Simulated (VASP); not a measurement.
Wanted: the native input for a VASP 6.6.1 run.

```
Task                            : G0W0 quasiparticle levels
Functional                      : PBE
Potentials or basis             : VASP PAW PBE potentials, release 64 (Al_GW, Sc_sv_GW, N_GW)
Cutoff                          : 500 eV
k mesh                          : 6 × 6 × 4
Occupations                     : gaussian, width 0.01 eV
Spin                            : no spin polarisation
Dipole correction               : no
GW scheme                       : G0W0
GW iterations                   : 1
Cutoff of the response function : 120
Frequency points                : 96
Empty bands                     : 147
Further INCAR settings          : ALGO = EVGW0; EDIFF = 1e-08; NBANDS = 159
```

Crystal: ScAlN2.

```
CELL_PARAMETERS angstrom
3.32230 0.00000 0.00000
-1.66115 2.87719 0.00000
0.00000 0.00000 5.16664
ATOMIC_POSITIONS crystal
Al 0.33333 0.66667 0.99899
Sc 0.66667 0.33333 0.48570
N 0.33333 0.66667 0.36206
N 0.66667 0.33333 0.90325
```

One way to write it, as run:

POSCAR

```
ScAlN2
1.0
    3.3222976056      0.0000000000      0.0000000000
   -1.6611488028      2.8771941254      0.0000000000
    0.0000000000      0.0000000000      5.1666431254
Al Sc N
1 1 2
Direct
    0.3333333333      0.6666666667     -0.0010057898
    0.6666666667      0.3333333333      0.4856997084
    0.3333333333      0.6666666667      0.3620601103
    0.6666666667      0.3333333333      0.9032459711
```

INCAR.step1

```
PREC = Accurate ; ENCUT = 500
EDIFF = 1E-8 ; ISMEAR = 0
SIGMA = 0.01 ; LREAL = False
LASPH = True ; NELM = 100
ALGO = Normal ; LWAVE = True
LCHARG = False ; GGA = PE
```

INCAR.step2

```
PREC = Accurate ; ENCUT = 500
EDIFF = 1E-8 ; ISMEAR = 0
SIGMA = 0.01 ; LREAL = False
LASPH = True ; NELM = 1
ALGO = Exact ; LWAVE = True
LCHARG = False ; GGA = PE
NBANDS = 159 ; LOPTICS = True
ISTART = 1
```

INCAR.step3

```
PREC = Accurate ; ENCUT = 500
EDIFF = 1E-8 ; ISMEAR = 0
SIGMA = 0.01 ; LREAL = False
LASPH = True ; ALGO = EVGW0
LWAVE = False ; LCHARG = False
GGA = PE ; NELMGW = 1
NBANDS = 159 ; ENCUTGW = 120.0
NOMEGA = 96 ; PRECFOCK = Fast
ISTART = 1 ; NBANDSGW = 20
OMEGAMAX = 20
```

KPOINTS

```
regular mesh
0
Gamma
  6 6 4
```

Potentials or basis: VASP PAW PBE potentials, release 64 (Al_GW, Sc_sv_GW, N_GW).

Command:

```bash
$ cat potpaw_PBE.64/Al_GW/POTCAR potpaw_PBE.64/Sc_sv_GW/POTCAR potpaw_PBE.64/N_GW/POTCAR > POTCAR
$ cp INCAR.step1 INCAR
$ mpirun -np 1 vasp_std > vasp.out
$ cp INCAR.step2 INCAR
$ mpirun -np 1 vasp_std > vasp.out
$ cp INCAR.step3 INCAR
$ mpirun -np 1 vasp_std > vasp.out
```

It gave:

```yaml
Quasiparticle_gap: 4.09 eV
Least_direct_quasiparticle_gap: 4.49 eV
Band_gap_of_the_starting_levels_on_the_mesh: 3.21 eV
Least_direct_gap_of_the_starting_levels_on_the_mesh: 3.21 eV
```

Caveat: the k points lie up to 0.36 Å⁻¹ apart; bands, screening cutoff and mesh are small and nothing is extrapolated, so the quasiparticle values aren't converged.

Wall time 47 min on 1 thread of Intel(R) Xeon(R) Platinum 8488C (Sapphire Rapids) (shared host), peak memory 1 GiB.
